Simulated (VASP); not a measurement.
Here is a VASP 6.6.1 calculation.

Contents of POSCAR:

```
Cd
1.0
    3.0354525202      0.0000000000      0.0000000000
   -1.5177262601      2.6287789945      0.0000000000
    0.0000000000      0.0000000000      5.3835063766
Cd
2
Direct
    0.3333333333      0.6666666667      0.2500000000
    0.6666666667      0.3333333333      0.7500000000
```

Contents of INCAR.step1:

```
PREC = Accurate ; ENCUT = 520
ISMEAR = -1 ; SIGMA = 0.1
LREAL = False ; LASPH = True
NELM = 60 ; NBANDS = 19
GGA = PE ; ALGO = Normal
EDIFF = 1E-4 ; LWAVE = True
LCHARG = False
```

INCAR.step2

```
PREC = Accurate ; ENCUT = 520
EDIFF = 1E-6 ; ISMEAR = -1
SIGMA = 0.1 ; LREAL = False
LASPH = True ; NELM = 60
ALGO = Normal ; ISIF = 2
LWAVE = False ; LCHARG = False
METAGGA = R2SCAN ; LMIXTAU = True
NBANDS = 19 ; ISTART = 1
```

Contents of KPOINTS:

```
Automatic mesh
0
Gamma
  8 8 4
```

Potentials or basis: VASP PAW PBE potentials, release 64 (Cd).

Run with:

```console
$ cat potpaw_PBE.64/Cd/POTCAR > POTCAR
$ cp INCAR.step1 INCAR
$ mpirun -np 1 vasp_std > vasp.out
$ cp INCAR.step2 INCAR
$ mpirun -np 1 vasp_std > vasp.out
```

(1) Estimate the pressure.

(2) What does it give for the band gap on the k mesh?

Results:

(1) 0.4 GPa.

(2) zero (bands 12 and 13 overlap by 3.86 eV).

Caveat: the PAW data sets were made with another functional, which shifts forces and pressure a little.

Run time: the r2SCAN single point behind this (2 atoms in its input) took 51 s (wall time) on one MPI rank of AMD EPYC 9R45 (Zen 5). The host was shared with other jobs, which can slow a run.
